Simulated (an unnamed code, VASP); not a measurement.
SnO2: VASP beside the unnamed code

```
CELL_PARAMETERS angstrom
4.80516 0.00000 0.00000
0.00000 4.80518 0.00000
0.00000 0.00000 3.13777
ATOMIC_POSITIONS crystal
Sn 0.50000 0.50000 0.50000
Sn 0.00000 0.00000 0.00000
O 0.30492 0.30497 0.00000
O 0.80492 0.19503 0.50000
O 0.19508 0.80497 0.50000
O 0.69508 0.69503 0.00000
```

Alike in both runs: functional PBE; k mesh 6 × 6 × 10; occupations gaussian, width 0.05 eV; no spin polarisation.

The unnamed code relaxed the structure, and its values are those at the end. VASP's run is a single point on that final structure, the one shown.

|  | VASP | unnamed code |
| --- | --- | --- |
| version | VASP 6.6.1 | unnamed code |
| potentials or method | VASP PAW PBE potentials, release 64 (Sn_d, O) | scalar-relativistic, plane waves, PAW |
| plane-wave cutoff (eV) | 520 | 520 |
| valence electrons in the cell | 52 | 52 |

The unnamed code gave:

```
gap on the k mesh at the Fermi level (eV) : 1.19
least direct gap on the mesh (eV)         : 1.19
pressure (GPa)                            : 8.9
rms of the force components (eV/Å)        : 0.000
```

**Question.** Estimate VASP's values.

**Answer.** gap on the k mesh at the Fermi level (eV): 1.17; least direct gap on the mesh (eV): 1.17; pressure (GPa): 9.6; rms of the force components (eV/Å): 0.013.

With one functional, cell and mesh, what is left measures potentials, basis and numerics. The unnamed code's warnings: stress scf threshold loose.

Run times:

- unnamed code: 9.3 s of wall time on 2 threads of an AMD EPYC 9R45 (Zen 5), started by `dft run input.yaml --threads 2 --pin off --max-ram 4096MiB --backend cpu --events-out ev --progress --plain --runs-dir out`.

Each run was timed once on a shared host, so it is rough. The unnamed code's time covers its whole relaxation, of 4 steps. The unnamed code was a development build.
